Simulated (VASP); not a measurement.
**CuI: single point with r2SCAN**

The system is CuI.

```
Cu I
1.0
     0.00000    5.71361    5.71361
     5.71361    0.00000    5.71361
     5.71361    5.71361    0.00000
Cu I
8 8
Cartesian
  -0.0047 -0.0075 0.0074
  2.8506 2.8485 -0.0012
  2.8486 0.0052 2.8522
  5.7087 2.8544 2.8609
  -0.0035 2.8496 2.8460
  2.8505 5.7191 2.8602
  2.8622 2.8624 5.7206
  5.7180 5.7223 5.7207
  2.8593 2.8590 2.8533
  5.7106 5.7099 2.8542
  5.7139 2.8640 5.7168
  8.5739 5.7113 5.7144
  2.8612 5.7096 5.7197
  5.7164 8.5661 5.7115
  5.7138 5.7224 8.5670
  8.5683 8.5692 8.5655
```

```
Program                : VASP 6.6.1
Task                   : single point
Functional             : r2SCAN
Potentials or basis    : VASP PAW PBE potentials, release 64 (Cu, I)
Cutoff                 : 520 eV
k mesh                 : 2 × 2 × 2
Occupations            : fermi-dirac, width 0.026 eV
Spin                   : no spin polarisation
Dipole correction      : no
Further INCAR settings : LREAL = Auto; ALGO = Normal; EDIFF = 1e-06; NBANDS = 86
```

```json
{
  "Pressure": "0.0 GPa",
  "Largest force": "0.055 eV/Å",
  "Band gap on the k mesh": "zero (filled and empty bands touch)"
}
```

Forces in eV/Å, atoms in the order of the input:
```
Cu   0.005  0.012 -0.014
Cu   0.013  0.018  0.003
Cu   0.011 -0.006  0.016
Cu   0.004  0.003 -0.010
Cu   0.004  0.014  0.024
Cu   0.005 -0.010 -0.006
Cu  -0.014 -0.016 -0.016
Cu  -0.005 -0.014 -0.009
I   -0.017  0.006  0.017
I    0.001 -0.016 -0.003
I    0.006 -0.003  0.022
I    0.009  0.007 -0.042
I   -0.040  0.021 -0.008
I   -0.005 -0.008 -0.055
I    0.013 -0.002  0.048
I    0.010 -0.005  0.032
```

Levels at points of the mesh, in eV from the Fermi level:
| k point | band 70 | band 71 | band 72 | band 73 | band 74 | band 75 |
| --- | --- | --- | --- | --- | --- | --- |
| (0.00, 0.00, 0.00) | -0.02 | -0.02 | -0.02 | -0.02 | -0.01 | -0.01 |
| (0.50, 0.00, 0.00) | -0.65 | -0.65 | -0.65 | 1.99 | 1.99 | 2.00 |
| (0.00, 0.50, 0.00) | -0.65 | -0.65 | -0.65 | 1.99 | 1.99 | 2.00 |
| (0.00, 0.00, 0.50) | -0.65 | -0.65 | -0.64 | 1.99 | 1.99 | 1.99 |
| (0.50, 0.50, 0.50) | -0.65 | -0.65 | -0.65 | 1.99 | 1.99 | 1.99 |
| (0.50, 0.50, 0.00) | -0.15 | -0.15 | -0.15 | 2.49 | 2.50 | 2.94 |
| (0.00, 0.50, 0.50) | -0.16 | -0.15 | -0.15 | 2.50 | 2.50 | 2.94 |
| (0.50, 0.00, 0.50) | -0.16 | -0.15 | -0.15 | 2.50 | 2.50 | 2.94 |

It took 20 min on 1 thread of Intel(R) Xeon(R) 6975P-C (Granite Rapids), with other jobs on the host, peak memory 0.64 GiB.

Caveat: the k points lie up to 0.48 Å⁻¹ apart; the PAW data sets were made with another functional, which shifts forces and pressure a little; spin-orbit coupling is left out, which moves the levels of the heavy elements; semilocal functionals often make such compounds metallic where correlation or magnetic order opens a gap, which also shifts bond lengths.
